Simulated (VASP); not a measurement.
# Rh: relaxation of cell and atoms with PBE

The system is Rh.

```
CELL_PARAMETERS angstrom
0.00000 1.89000 1.89000
1.89000 0.00000 1.89000
1.89000 1.89000 0.00000
ATOMIC_POSITIONS crystal
Rh 0.00000 0.00000 0.00000
```

* Program: VASP 6.6.1
* Task: relaxation of cell and atoms
* Functional: PBE
* Potentials or basis: VASP PAW PBE potentials, release 64 (Rh_pv)
* Cutoff: 500 eV
* k mesh: 8 × 8 × 8
* Occupations: gaussian, width 0.1 eV
* Spin: no spin polarisation
* Dipole correction: no
* Further INCAR settings: ALGO = Normal; EDIFF = 1e-07; IBRION = 2; EDIFFG = -0.05; NSW = 100; ISIF = 3

```
Relaxed volume                        : 14.12 Å³/atom
Relaxed cell                          : a = 2.713 Å, b = 2.713 Å, c = 2.713 Å, α = 60.00°, β = 60.00°, γ = 60.00°
Space group after relaxing (to 0.1 Å) : Fm-3m (No. 225)
Energy gained by relaxing             : 21.5 meV/atom
Ionic steps                           : 3
Pressure after relaxing               : -0.4 GPa
Band gap on the k mesh                : zero (an odd number of electrons rules out a gap without spin polarisation)
```

The path:
| step | energy change (eV) | largest force (eV/Å) | pressure (GPa) | volume (Å³) |
| --- | --- | --- | --- | --- |
| 1 | 0.0000 | 0.0000 | 12.18 | 13.50 |
| 2 | 0.0835 | 0.0000 | -20.02 | 15.61 |
| 3 | -0.0215 | 0.0000 | -0.42 | 14.12 |

Final structure:
```yaml
crystal:
  lattice:
    - [0.00000, 1.91830, 1.91830]
    - [1.91830, 0.00000, 1.91830]
    - [1.91830, 1.91830, 0.00000]
  atoms:
    - { symbol: Rh, position: [0.00000, 0.00000, 0.00000] }
```

Levels at points of the mesh, in eV from the Fermi level:
```csv
k point,band 5,band 6,band 7,band 8,band 9,band 10
"(0.00, 0.00, 0.00)",-2.97,-2.97,-2.97,-0.96,-0.96,15.97
"(0.50, 0.00, 0.00)",-3.04,-3.04,0.53,0.53,0.73,8.35
"(0.50, 0.50, 0.00)",-5.73,0.51,0.93,0.93,3.20,11.92
```

Run time: 7.9 s on 1 thread of Intel Xeon 8481C (shared host), peak memory 0.13 GiB.
